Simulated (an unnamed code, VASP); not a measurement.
InAs: VASP beside the unnamed code

INCAR

```
SYSTEM = InAs
PREC = Accurate
ENCUT = 500
EDIFF = 1E-6
ISMEAR = 0
SIGMA = 0.01
LREAL = .False.
LASPH = .True.
NELM = 120
ALGO = Normal
ISIF = 2
LWAVE = .False.
LCHARG = .False.
GGA = PE
NBANDS = 16
GGA_COMPAT = .False.
```

KPOINTS

```
Automatic mesh
0
Gamma
  6 6 6
  0 0 0
```

POSCAR

```
InAs
1.0
    0.0000000000      3.0180000000      3.0180000000
    3.0180000000      0.0000000000      3.0180000000
    3.0180000000      3.0180000000      0.0000000000
In As
1 1
Direct
   -0.0331345262      0.0331345262      0.0331345262
    0.2500000000      0.2500000000      0.2500000000
```

Input for the unnamed code:

```yaml
crystal:
  lattice:
    - [0.0, 3.018, 3.018]
    - [3.018, 0.0, 3.018]
    - [3.018, 3.018, 0.0]
  atoms:
    - { symbol: In, position: [-0.03313452617627568, 0.03313452617627568, 0.03313452617627568] }
    - { symbol: As, position: [0.25, 0.25, 0.25] }
basis:
  ecutwfc: 517.016338673772
kpoints:
  mp_grid:
    grid: [6, 6, 6]
hamiltonian:
  xc: pbe
  pseudopotentials:
    kind: paw
scf:
  occupations:
    method: fixed
output:
  forces: true
```

Alike in both runs: task single point; functional PBE; k mesh 6 × 6 × 6; no spin polarisation.

|  | VASP | unnamed code |
| --- | --- | --- |
| version | VASP 6.6.1 | unnamed code |
| potentials or method | VASP PAW PBE potentials, release 64 (In_d, As), cutoff 500 eV | plane waves, PAW |
| occupations | gaussian, width 0.01 eV | fixed |
| valence electrons in the cell | 18 | 28 |

The unnamed code gave:

- rms of the force components (eV/Å): 0.904

Task: Estimate VASP's values.

Result: rms of the force components (eV/Å): 0.907.

Atom by atom the forces differ by 0.003 eV/Å (rms over components). VASP's potentials hold 18 valence electrons a cell and the unnamed code's 28, so a difference there can come from the potentials and not from the codes.

Cost of the runs:

- unnamed code: 4.4 s of wall time on 1 thread of an Arm Neoverse V2.

Each time is that of a single run on a host shared with other jobs, which can slow it. A time includes anything else that the run computed. The unnamed code was a development build.
